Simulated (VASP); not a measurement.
Runs of VASP 6.6.1 on Ag3O4. The structure is that of space group Pm-3m (No. 221), or close to it. The cells are those of the table. 

| task | cell | k mesh | cutoff (eV) | gap on the mesh (eV) | pressure (GPa) | relaxed volume (Å³/atom) |
| --- | --- | --- | --- | --- | --- | --- |
| single point | a = 4.471 Å, 7 atoms | 8 × 8 × 8 | 520 | none | -0.2 | - |
| single point | a = 4.475 Å, 7 atoms | 4 × 4 × 4 | 520 | none | -0.1 | - |
| relaxation of cell and atoms | relaxed from a = 4.475 Å, 7 atoms | 8 × 8 × 8 | 600 | none | 0.0 | 12.74 |
| relaxation of cell and atoms | relaxed from a = 4.289 Å, 7 atoms | 4 × 4 × 4 | 600 | none | 0.0 | (a) |

Alike in all rows: level PBE; potentials or basis VASP PAW PBE potentials, release 64 (Ag, O); no spin polarisation; smearing gaussian 0.1 eV.

Question: Estimate the missing entries.

Answer: (a) 12.80.

Caveats: some runs use coarse meshes; an odd number of electrons without spin polarisation forces a metal; a magnetic or distorted state may lie lower.

A k mesh can miss the band edges, and the runs leave out spin-orbit coupling on Ag.

A gap of «none» marks levels without a gap at the run's occupations.

Wall times with 7 atoms in the input: PBE single point (2 runs), 28 to 86 s each; PBE cell relaxation (2 runs), 70 s to 2.6 min each. They ran on one MPI rank of Intel Xeon 6975P-C (Granite Rapids). Launch command: `mpirun -np 1 vasp_std > vasp.out`. Each time covers all that its run computed. The hosts were shared, so the times are rough.
